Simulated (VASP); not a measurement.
# CoO: single point with PBE+U

The system is CoO.

```
Co O
1.0
    -1.50800    1.50800    2.10725
     3.01600   -3.01600    4.21450
     1.50800    1.50800   -2.10725
Co O
2 2
Direct
  0.00000 0.00000 0.00000
  0.00000 0.50000 0.00000
  0.50000 0.25000 0.00000
  0.50000 0.75000 0.00000
```

* Program: VASP 6.6.1
* Task: single point
* Functional: PBE
* Potentials or basis: VASP PAW PBE potentials, release 64 (Co, O)
* Cutoff: 520 eV
* k mesh: 9 × 9 × 9
* Occupations: gaussian, width 0.05 eV
* Spin: collinear spin, ferromagnetic start
* Starting moments: [2.82, 2.82, 0.29, 0.29] μB
* Hubbard terms: Co d U = 2.0 eV

```
Pressure                                              : 0.7 GPa
Band gap on the k mesh                                : zero (filled and empty bands overlap)
Net moment                                            : 6.00 μB per cell
Site moments                                          : Co +2.70; O +0.27 μB
Valence electrons inside the program's atomic spheres : Co 7.80; O 5.00
```

Stress tensor (GPa, compression positive):
```
 3.38  0.00  0.06
 0.00  3.36  0.00
 0.06  0.00 -4.69
```

Levels at points of the mesh, in eV from the Fermi level:
Spin up:
```csv
k point,band 14,band 15,band 16,band 17,band 18,band 19,band 20,band 21,band 22,band 23
"(0.00, 0.00, 0.00)",-2.81,-2.81,-2.38,-0.31,-0.21,1.22,5.25,9.59,13.48,13.72
```
Spin down:
| k point | band 8 | band 9 | band 10 | band 11 | band 12 | band 13 | band 14 | band 15 | band 16 | band 17 |
| --- | --- | --- | --- | --- | --- | --- | --- | --- | --- | --- |
| (0.00, 0.00, 0.00) | -2.31 | -1.92 | -1.03 | -1.03 | -0.85 | 0.03 | 0.22 | 0.49 | 1.15 | 1.76 |

Eigenvalues of the final occupation matrices:
| site | spin | trace | eigenvalues |
| --- | --- | --- | --- |
| site 1 d | 1 | 4.91 | 0.96 0.97 0.97 1.01 1.01 |
| site 1 d | 2 | 2.25 | 0.14 0.17 0.49 0.49 0.95 |
| site 2 d | 1 | 4.91 | 0.96 0.97 0.97 1.01 1.01 |
| site 2 d | 2 | 2.25 | 0.14 0.17 0.49 0.49 0.95 |

Wall time 10 min on 1 thread of Intel Xeon 8481C, on a shared host, peak memory 0.43 GiB.

Caveat: the stress differs along the axes, from -5 to 3 GPa. The state reached can hang on the start; a lower one may exist.
